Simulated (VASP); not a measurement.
The system is Sr4Sc.

```
CELL_PARAMETERS angstrom
5.43796 0.00000 0.00000
0.00000 5.43796 0.00000
0.00000 0.00000 5.43796
ATOMIC_POSITIONS crystal
Sr 0.50000 0.00000 0.00000
Sr 0.00000 0.50000 0.00000
Sr 0.00000 0.00000 0.50000
Sr 0.50000 0.50000 0.50000
Sc 0.00000 0.00000 0.00000
```

The cell was generated, and may not be a known phase.

* Program: VASP 6.6.1
* Task: relaxation of cell and atoms
* Functional: PBE
* Potentials or basis: VASP PAW PBE potentials, release 64 (Sr_sv, Sc_sv)
* Cutoff: 500 eV
* k mesh: 3 × 3 × 3
* Occupations: gaussian, width 0.2 eV
* Spin: no spin polarisation

At the start: pressure 11.5 GPa; volume 32.16 Å³/atom.

Q: Where does the relaxation end?

A: Over 5 steps the energy falls by 526.7 meV/atom and the volume is 53.95 Å³/atom (+67.7 %); space group Pm-3m (No. 221, to 0.1 Å) before and after.

Step by step:
```tsv
step	energy change (eV)	largest force (eV/Å)	pressure (GPa)	volume (Å³)
1	0.0000	0.0000	11.55	160.81
2	-2.2979	0.0000	2.53	221.00
3	-2.5940	0.0000	0.76	250.97
4	-2.3797	0.0000	-1.44	318.81
5	-2.6333	0.0000	-0.06	269.75
```

Final structure:
```yaml
crystal:
  lattice:
    - [6.46133, 0.00000, 0.00000]
    - [0.00000, 6.46133, 0.00000]
    - [0.00000, 0.00000, 6.46133]
  atoms:
    - { symbol: Sr, position: [0.50000, 0.00000, 0.00000] }
    - { symbol: Sr, position: [0.00000, 0.50000, 0.00000] }
    - { symbol: Sr, position: [0.00000, 0.00000, 0.50000] }
    - { symbol: Sr, position: [0.50000, 0.50000, 0.50000] }
    - { symbol: Sc, position: [0.00000, 0.00000, 0.00000] }
```

Caveat: the k points lie up to 0.32 Å⁻¹ apart in the final cell, too coarse for converged energies and pressures of a metal; the volume moved by over 15 % at a fixed basis, so the end points are rough.

The PBE cell relaxation behind this (5 atoms in its input) needed 3.2 min of wall time on one MPI rank of Intel Xeon (Emerald Rapids). Launch command: `mpirun -np 1 vasp_std > vasp.out`. The host was shared with other jobs, which can slow a run.
